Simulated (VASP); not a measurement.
# Al2O3 (R-3c) in VASP: notebook

The runs below take Al2O3 through relaxation of shape and atoms at fixed volume, with PBE.

Everything below comes from runs of VASP 6.6.1. Logs are shortened: lines on timing, memory, paths and dates and some standing lists are left out, and cuts for length are marked.

### 1 The cell of the first run

Symmetry: R-3c, No. 167, trigonal system. The conventional cell has a = 4.856 Å, b = 4.856 Å, c = 13.253 Å, α = 90.00°, β = 90.00°, γ = 120.00°. Within 2.5 Å of Al (site symmetry 3) lie 6 O at 1.89 to 2.01 Å. O (site symmetry 2) has 4 Al at 1.89 to 2.01 Å and 8 O at 2.58 to 2.78 Å within 2.8 Å.

### 2 Relaxation of shape and atoms at fixed volume, PBE (9.02 Å³/atom)

INCAR

```
  PREC = Accurate
  ENCUT = 600
  EDIFF = 1E-6
  ISMEAR = 0
  SIGMA = 0.02
  LREAL = F
  LASPH = T
  NELM = 100
  ALGO = Normal
  ISIF = 4
  LWAVE = F
  LCHARG = F
  GGA = PE
  IBRION = 2
  NSW = 50
  EDIFFG = -0.01
```

KPOINTS

```
Automatic mesh
0
Gamma
  6 6 6
```

POSCAR

```
Al2O3
1.0
    2.4281618164      1.4018998783      4.4178130100
   -2.4281618164      1.4018998783      4.4178130100
    0.0000000000     -2.8037997567      4.4178130100
Al O
4 6
Direct
    0.3521453632      0.3521453632      0.3521453632
    0.1478546368      0.1478546368      0.1478546368
    0.6478546368      0.6478546368      0.6478546368
    0.8521453632      0.8521453632      0.8521453632
    0.5561715225      0.9438284775      0.2500000000
    0.2500000000      0.5561715225      0.9438284775
    0.9438284775      0.2500000000      0.5561715225
    0.4438284775      0.0561715225      0.7500000000
    0.7500000000      0.4438284775      0.0561715225
    0.0561715225      0.7500000000      0.4438284775
```

Potentials or basis: VASP PAW PBE potentials, release 64 (Al, O).

Run with:

```bash
cat potpaw_PBE.64/Al/POTCAR potpaw_PBE.64/O/POTCAR > POTCAR
mpirun -np 1 vasp_std > vasp.out
```

OUTCAR:

```text
PREC = Accurate
   ENCUT = 600
   EDIFF = 1E-6
   ISMEAR = 0
   LREAL = F
   LASPH = T
   NELM = 100
   ISIF = 4
   GGA = PE
   IBRION = 2
   NSW = 50
   EDIFFG = -0.01

 ion  position               nearest neighbor table
   1  0.352  0.352  0.352-   9 1.89  10 1.89   8 1.89   7 2.01   5 2.01   6 2.01   2 2.71   3 2.85
                             3 2.85   3 2.85   2 3.28   2 3.28   2 3.28
   2  0.148  0.148  0.148-  10 1.89   9 1.89   8 1.89   6 2.01   5 2.01   7 2.01   1 2.71   4 2.85
                             4 2.85   4 2.85   1 3.28   1 3.28   1 3.28
   3  0.648  0.648  0.648-   6 1.89   7 1.89   5 1.89  10 2.01   8 2.01   9 2.01   4 2.71   1 2.85
                             1 2.85   1 2.85   4 3.28   4 3.28   4 3.28
   4  0.852  0.852  0.852-   7 1.89   6 1.89   5 1.89   9 2.01   8 2.01  10 2.01   3 2.71   2 2.85
                             2 2.85   2 2.85   3 3.28   3 3.28   3 3.28
   5  0.556  0.944  0.250-   3 1.89   4 1.89   1 2.01   2 2.01
   6  0.250  0.556  0.944-   3 1.89   4 1.89   2 2.01   1 2.01
   7  0.944  0.250  0.556-   4 1.89   3 1.89   1 2.01   2 2.01
   8  0.444  0.056  0.750-   1 1.89   2 1.89   3 2.01   4 2.01
   9  0.750  0.444  0.056-   1 1.89   2 1.89   4 2.01   3 2.01
  10  0.056  0.750  0.444-   2 1.89   1 1.89   3 2.01   4 2.01

  LATTYP: Found a trigonal (rhomboedric) cell.
 ALAT       =     5.2324339333
 COS(alpha) =     0.5692971560

  Lattice vectors:

 A1 = (   2.4281618164,   1.4018998783,   4.4178130100)
 A2 = (  -2.4281618164,   1.4018998783,   4.4178130100)
 A3 = (   0.0000000000,  -2.8037997567,   4.4178130100)

Analysis of symmetry for initial positions (statically):
=====================================================================
 Subroutine PRICEL returns:
 Original cell was already a primitive cell.

 Routine SETGRP: Setting up the symmetry group for a
 trigonal (rhombohedral) supercell.

 Subroutine GETGRP returns: Found 12 space group operations
 (whereof  6 operations were pure point group operations)
 out of a pool of 12 trial point group operations.

The static configuration has the point symmetry S_6 .
 The point group associated with its full space group is D_3d.

Analysis of symmetry for dynamics (positions and initial velocities):
=====================================================================
 Subroutine PRICEL returns:
 Original cell was already a primitive cell.

 Routine SETGRP: Setting up the symmetry group for a
 trigonal (rhombohedral) supercell.

 Subroutine GETGRP returns: Found 12 space group operations
 (whereof  6 operations were pure point group operations)
 out of a pool of 12 trial point group operations.

The dynamic configuration has the point symmetry S_6 .
 The point group associated with its full space group is D_3d.

 Subroutine INISYM returns: Found 12 space group operations
 (whereof  6 operations are pure point group operations),
 and found     1 'primitive' translations

----------------------------------------------------------------------------------------

                                     Primitive cell

  volume of cell :      90.2305

  direct lattice vectors                    reciprocal lattice vectors
     2.428161816  1.401899878  4.417813010     0.205917084  0.118886284  0.075452115
    -2.428161816  1.401899878  4.417813010    -0.205917084  0.118886284  0.075452115
     0.000000000 -2.803799757  4.417813010     0.000000000 -0.237772567  0.075452115

  length of vectors
     5.232433933  5.232433933  5.232433933     0.249457041  0.249457041  0.249457041
[... 119 lines left out ...]
  Fermi-wavevector in a.u.,A,eV,Ry     =   1.326491  2.506704 23.940503  1.759577
  Thomas-Fermi vector in A             =   2.455873
   LORBIT       =      0    0 simple, 1 ext, 2 COOP (PROOUT), +10 PAW based schemes
   GGA     = PE    functional components
   LHFCALC =     F    Hartree Fock is set to
   AEXX    =    0.0000 exact exchange contribution
   IVDW    =     0    specifies the selected vdW correction
   LEPSILON=     F    determine dielectric tensor
   LRPA    =     F    only Hartree local field effects (RPA)
 conjugate gradient relaxation of ions
 non-spin polarized calculation
 Gauss-broadening in eV      SIGMA  =   0.02
  energy-cutoff  :      600.00
  volume of cell :       90.23
 maximum number of plane-waves:      3059
 NGX is ok and might be reduce to    42

--------------------------------------- Ionic step        1  -------------------------------------------

 number of electron      47.9999996 magnetization

 Free energy of the ion-electron system (eV)
  ---------------------------------------------------
  ext. energy  EPLUGINS =         0.00000000
  ---------------------------------------------------
  free energy    TOTEN  =       -74.77912677 eV

  energy without entropy =      -74.77912677  energy(sigma->0) =      -74.77912677

------------------------ aborting loop because EDIFF is reached ----------------------------------------

  FORCE on cell =-STRESS in cart. coord.  units (eV):
  Direction    XX          YY          ZZ          XY          YZ          ZX
  --------------------------------------------------------------------------------------
  -------------------------------------------------------------------------------------
  Total       -3.9682071     -3.9682071     -3.7130006     -0.0000000      0.0000000      0.0000000
  in kB      -70.4614723    -70.4614723    -65.9298967     -0.0000000      0.0000000      0.0000000
  external PRESSURE =     -68.9509471 kB  Pullay stress =       0.0000000 kB

 VOLUME and BASIS-vectors are now :
 -----------------------------------------------------------------------------
  energy-cutoff  :      600.00
  volume of cell :       90.23
      direct lattice vectors                 reciprocal lattice vectors
     2.428161816  1.401899878  4.417813010     0.205917084  0.118886284  0.075452115
    -2.428161816  1.401899878  4.417813010    -0.205917084  0.118886284  0.075452115
     0.000000000 -2.803799757  4.417813010     0.000000000 -0.237772567  0.075452115

 POSITION                                       TOTAL-FORCE (eV/Angst)
 -----------------------------------------------------------------------------------
      0.00000     -0.00000      4.66714        -0.000000     -0.000000      0.016696
      0.00000     -0.00000      1.95958        -0.000000      0.000000     -0.016696
      0.00000     -0.00000      8.58630        -0.000000      0.000000     -0.016696
      0.00000     -0.00000     11.29386        -0.000000     -0.000000      0.016696
     -0.94129      1.40190      7.73117        -0.030074     -0.000000      0.000000
     -0.74343     -1.51613      7.73117         0.015037     -0.026045      0.000000
      1.68473      0.11423      7.73117         0.015037      0.026045      0.000000
      0.94129     -1.40190      5.52227         0.030074     -0.000000      0.000000
      0.74343      1.51613      5.52227        -0.015037      0.026045      0.000000
     -1.68473     -0.11423      5.52227        -0.015037     -0.026045      0.000000
 -----------------------------------------------------------------------------------
    total drift:                                0.000000      0.000000     -0.000000

  FREE ENERGIE OF THE ION-ELECTRON SYSTEM (eV)
  ---------------------------------------------------
  free  energy   TOTEN  =       -74.7791267653 eV

  energy  without entropy=      -74.7791267653  energy(sigma->0) =      -74.77912677

--------------------------------------- Ionic step        2  -------------------------------------------

 number of electron      47.9999995 magnetization

 Free energy of the ion-electron system (eV)
  ---------------------------------------------------
  ext. energy  EPLUGINS =         0.00000000
  ---------------------------------------------------
  free energy    TOTEN  =       -74.77935977 eV

  energy without entropy =      -74.77935977  energy(sigma->0) =      -74.77935977

 E-fermi :   5.6355     XC(G=0): -11.3940

 val. band max:        5.4641686683   @ k =   0.0000   0.0000   0.0000
 cond. band min:      10.9631175459   @ k =   0.0000   0.0000   0.0000
 fundamental gap:      5.4989488775
 Fermi energy:         5.6355416618

 k-point     1 :       0.0000    0.0000    0.0000
  band No.  band energies     occupation
      1     -13.3206      2.00000
      2     -11.2145      2.00000
      3     -10.9602      2.00000
      4     -10.9602      2.00000
      5     -10.6650      2.00000
      6     -10.6650      2.00000
[... 781 lines left out ...]
     29      15.3555      0.00000
     30      16.1579      0.00000

 [... further k-points ...]

------------------------ aborting loop because EDIFF is reached ----------------------------------------

  FORCE on cell =-STRESS in cart. coord.  units (eV):
  Direction    XX          YY          ZZ          XY          YZ          ZX
  --------------------------------------------------------------------------------------
  -------------------------------------------------------------------------------------
  Total       -3.8524165     -3.8524165     -3.9116528      0.0000000      0.0000000      0.0000000
  in kB      -68.4054356    -68.4054356    -69.4572651      0.0000000      0.0000000      0.0000000
  external PRESSURE =     -68.7560454 kB  Pullay stress =       0.0000000 kB

 VOLUME and BASIS-vectors are now :
 -----------------------------------------------------------------------------
  energy-cutoff  :      600.00
  volume of cell :       90.23
      direct lattice vectors                 reciprocal lattice vectors
     2.427165720  1.401324782  4.421439849     0.206001591  0.118935074  0.075390222
    -2.427165720  1.401324782  4.421439849    -0.206001591  0.118935074  0.075390222
    -0.000000000 -2.802649564  4.421439849     0.000000000 -0.237870148  0.075390222

 POSITION                                       TOTAL-FORCE (eV/Angst)
 -----------------------------------------------------------------------------------
     -0.00000     -0.00000      4.67177         0.000000     -0.000000      0.000309
     -0.00000     -0.00000      1.96039         0.000000      0.000000     -0.000309
     -0.00000     -0.00000      8.59254         0.000000      0.000000     -0.000309
     -0.00000     -0.00000     11.30393         0.000000     -0.000000      0.000309
     -0.94236      1.40132      7.73752         0.001374      0.000000      0.000000
     -0.74240     -1.51677      7.73752        -0.000687      0.001190      0.000000
      1.68476      0.11544      7.73752        -0.000687     -0.001190     -0.000000
      0.94236     -1.40132      5.52680        -0.001374      0.000000     -0.000000
      0.74240      1.51677      5.52680         0.000687     -0.001190     -0.000000
     -1.68476     -0.11544      5.52680         0.000687      0.001190      0.000000
 -----------------------------------------------------------------------------------
    total drift:                                0.000000     -0.000000     -0.000000

  FREE ENERGIE OF THE ION-ELECTRON SYSTEM (eV)
  ---------------------------------------------------
  free  energy   TOTEN  =       -74.7793597693 eV

  energy  without entropy=      -74.7793597693  energy(sigma->0) =      -74.77935977

 reached required accuracy - stopping structural energy minimisation
```

It took 2 min on 1 thread of Intel Xeon Platinum 8488C (Sapphire Rapids), shared host; peak memory 0.29 GiB.

Results:

| Quantity | Value |
| --- | --- |
| Free energy | -74.7794 eV |
| Energy gained by relaxing | 0.0 meV/atom |
| Ionic steps | 2 |
| Pressure after relaxing | -6.9 GPa |
| Band gap on the k mesh | 5.50 eV |

Step by step:
| step | energy change (eV) | largest force (eV/Å) | pressure (GPa) | volume (Å³) |
| --- | --- | --- | --- | --- |
| 1 | 0.0000 | 0.0301 | -6.90 | 90.23 |
| 2 | -0.0002 | 0.0014 | -6.88 | 90.23 |

Final structure:
```xyz
10
Lattice="2.4272 1.4013 4.4214 -2.4272 1.4013 4.4214 0.0000 -2.8026 4.4214" Properties=species:S:1:pos:R:3 pbc="T T T"
Al    0.0000    0.0000    4.6718
Al    0.0000    0.0000    1.9604
Al    0.0000    0.0000    8.5925
Al    0.0000    0.0000   11.3039
O    -0.9424    1.4013    7.7375
O    -0.7424   -1.5168    7.7375
O     1.6848    0.1154    7.7375
O     0.9424   -1.4013    5.5268
O     0.7424    1.5168    5.5268
O    -1.6848   -0.1154    5.5268
```

Levels at points of the mesh, in eV from the valence-band top:
```
           k point  band 21  band 22  band 23  band 24  band 25  band 26  band 27  band 28
(0.00, 0.00, 0.00)    -0.42    -0.01    -0.01     0.00     5.50     8.69    10.00    11.01
(0.50, 0.00, 0.00)    -0.80    -0.80    -0.22    -0.22     8.79     8.79     9.08     9.08
(0.50, 0.50, 0.00)    -0.91    -0.82    -0.65    -0.20     8.99     9.30     9.35     9.89
(0.50, 0.50, 0.50)    -0.31    -0.31    -0.31    -0.31     8.05     8.05    10.60    10.60
```

### 3 Relaxation of shape and atoms at fixed volume, PBE (9.29 Å³/atom)

This run uses another cell than the first one, of 9.29 Å³/atom.

INCAR

```
SYSTEM = Al2O3
  PREC = Accurate
  ENCUT = 600
  EDIFF = 1E-7
  ISMEAR = 0
  SIGMA = 0.02
  LREAL = .FALSE.
  LASPH = .TRUE.
  NELM = 80
  ALGO = Normal
  ISIF = 4
  LWAVE = .FALSE.
  LCHARG = .FALSE.
  GGA = PE
  IBRION = 2
  NSW = 50
  EDIFFG = -0.01
```

KPOINTS

```
Automatic mesh
0
G
  6 6 6
  0 0 0
```

POSCAR

```
Al2O3
1.0
    2.4506077704      1.4148590559      4.4635829369
   -2.4506077704      1.4148590559      4.4635829369
    0.0000000000     -2.8297181119      4.4635829368
Al O
4 6
Direct
    0.3521909946      0.3521909946      0.3521909946
    0.1478090054      0.1478090054      0.1478090054
    0.6478090054      0.6478090054      0.6478090054
    0.8521909946      0.8521909946      0.8521909946
    0.5559231414      0.9440768586      0.2500000000
    0.2500000000      0.5559231414      0.9440768586
    0.9440768586      0.2500000000      0.5559231414
    0.4440768586      0.0559231414      0.7500000000
    0.7500000000      0.4440768586      0.0559231414
    0.0559231414      0.7500000000      0.4440768586
```

Potentials or basis: VASP PAW PBE potentials, release 64 (Al, O).

Run with:

```bash
cat potpaw_PBE.64/Al/POTCAR potpaw_PBE.64/O/POTCAR > POTCAR
mpirun -np 1 vasp_std > vasp.out
```

Run time: 2.9 min. Hardware: 1 thread of Intel Xeon Platinum 8488C (Sapphire Rapids), shared host; peak memory 0.3 GiB.

Results (log left out):

* Free energy: -74.6287 eV
* Energy gained by relaxing: 0.0 meV/atom
* Ionic steps: 2
* Pressure after relaxing: -12.4 GPa
* Band gap on the k mesh: 5.16 eV

Stress tensor (GPa, compression positive):
```
-12.34   0.00   0.00
  0.00 -12.34   0.00
  0.00   0.00 -12.44
```

The path:
```
step  energy change (eV)  largest force (eV/Å)  pressure (GPa)  volume (Å³)
   1              0.0000                0.0309          -12.40        92.86
   2             -0.0002                0.0005          -12.37        92.86
```

Final structure:
```
Al O
1.0
     2.44972    1.41435    4.46682
    -2.44972    1.41435    4.46682
     0.00000   -2.82869    4.46682
Al O
4 6
Direct
  0.35224 0.35224 0.35224
  0.14776 0.14776 0.14776
  0.64776 0.64776 0.64776
  0.85224 0.85224 0.85224
  0.55562 0.94438 0.25000
  0.25000 0.55562 0.94438
  0.94438 0.25000 0.55562
  0.44438 0.05562 0.75000
  0.75000 0.44438 0.05562
  0.05562 0.75000 0.44438
```

Levels at points of the mesh, in eV from the valence-band top:
```csv
k point,band 22,band 23,band 24,band 25,band 26,band 27
"(0.00, 0.00, 0.00)",-0.01,0.00,0.00,5.16,8.48,9.65
"(0.50, 0.00, 0.00)",-0.76,-0.20,-0.20,8.45,8.45,8.82
"(0.50, 0.50, 0.00)",-0.78,-0.62,-0.19,8.63,8.98,9.19
"(0.50, 0.50, 0.50)",-0.29,-0.29,-0.29,7.74,7.74,10.35
```

### 4 Relaxation of shape and atoms at fixed volume, PBE (9.64 Å³/atom)

This run uses another cell than the first one, of 9.64 Å³/atom.

INCAR

```
PREC = Accurate
ENCUT = 600
EDIFF = 1E-6
ISMEAR = 0
SIGMA = 0.02
LREAL = False
LASPH = True
NELM = 60
ALGO = Normal
ISIF = 4
LWAVE = False
LCHARG = False
GGA = PE
IBRION = 2
NSW = 50
EDIFFG = -0.01
```

KPOINTS

```
regular mesh
0
Gamma
  6 6 6
```

POSCAR

```
Al2O3
1.0
    2.4802441609      1.4319696339      4.5219855409
   -2.4802441609      1.4319696339      4.5219855409
    0.0000000000     -2.8639392680      4.5219855408
Al O
4 6
Direct
    0.3522393053      0.3522393053      0.3522393053
    0.1477606947      0.1477606947      0.1477606947
    0.6477606947      0.6477606947      0.6477606947
    0.8522393053      0.8522393053      0.8522393053
    0.5556666352      0.9443333648      0.2500000000
    0.2500000000      0.5556666352      0.9443333648
    0.9443333648      0.2500000000      0.5556666352
    0.4443333648      0.0556666352      0.7500000000
    0.7500000000      0.4443333648      0.0556666352
    0.0556666352      0.7500000000      0.4443333648
```

Run with:

```bash
cat potpaw_PBE.64/Al/POTCAR potpaw_PBE.64/O/POTCAR > POTCAR
mpirun -np 1 vasp_std > vasp.out
```

It took 2.7 min on 1 thread of Intel Xeon Platinum 8488C (Sapphire Rapids), shared host; peak memory 0.36 GiB.

It converged, with:

* Free energy: -74.2990 eV
* Energy gained by relaxing: 0.0 meV/atom
* Ionic steps: 2
* Pressure after relaxing: -18.5 GPa
* Band gap on the k mesh: 4.72 eV

Forces in eV/Å, atoms in the order of the input:
```
Al   0.000  0.000 -0.001
Al   0.000  0.000  0.001
Al   0.000  0.000  0.001
Al   0.000  0.000 -0.001
O   -0.003  0.000  0.000
O    0.001 -0.002  0.000
O    0.001  0.002  0.000
O    0.003  0.000  0.000
O   -0.001  0.002  0.000
O   -0.001 -0.002  0.000
```

Stress tensor (GPa, compression positive):
```
-18.49   0.00   0.00
  0.00 -18.49   0.00
  0.00   0.00 -18.57
```

Step by step:
```
step  energy change (eV)  largest force (eV/Å)  pressure (GPa)  volume (Å³)
   1              0.0000                0.0373          -18.53        96.36
   2             -0.0003                0.0028          -18.51        96.36
```

Final structure:
```
Al O
1.0
     2.47913    1.43133    4.52605
    -2.47913    1.43133    4.52605
     0.00000   -2.86265    4.52605
Al O
4 6
Cartesian
  0.0000 0.0000 4.7835
  0.0000 0.0000 2.0056
  0.0000 0.0000 8.7947
  0.0000 0.0000 11.5725
  -0.9654 1.4313 7.9206
  -0.7569 -1.5517 7.9206
  1.7222 0.1204 7.9206
  0.9654 -1.4313 5.6576
  0.7569 1.5517 5.6576
  -1.7222 -0.1204 5.6576
```

Levels at points of the mesh, in eV from the valence-band top:
```
           k point  band 20  band 21  band 22  band 23  band 24  band 25  band 26  band 27  band 28  band 29
(0.00, 0.00, 0.00)    -0.36    -0.36    -0.03     0.00     0.00     4.72     8.19     9.19    10.41    10.41
(0.50, 0.00, 0.00)    -1.16    -0.72    -0.72    -0.19    -0.19     8.01     8.01     8.48     8.48    10.88
(0.50, 0.50, 0.00)    -1.10    -0.81    -0.75    -0.59    -0.18     8.16     8.57     8.96     9.32     9.70
(0.50, 0.50, 0.50)    -1.69    -0.27    -0.27    -0.27    -0.27     7.34     7.34     9.99     9.99    10.94
```

### 5 Summary

```tsv
cell	gap on the mesh (eV)	pressure (GPa)
relaxed from a = 5.232 Å, angles 55.3°, 10 atoms, atomic positions A	5.50	-6.9
relaxed from a = 5.285 Å, angles 55.3°, 10 atoms, atomic positions B	5.16	-12.4
relaxed from a = 5.353 Å, angles 55.2°, 10 atoms, atomic positions C	4.72	-18.5
```

Alike in all rows: task relaxation of shape and atoms at fixed volume; level PBE; potentials or basis VASP PAW PBE potentials, release 64 (Al, O); no spin polarisation; k mesh 6 × 6 × 6; cutoff (eV) 600; smearing gaussian 0.02 eV.

Absolute energies hang on the potentials; compare differences alone.
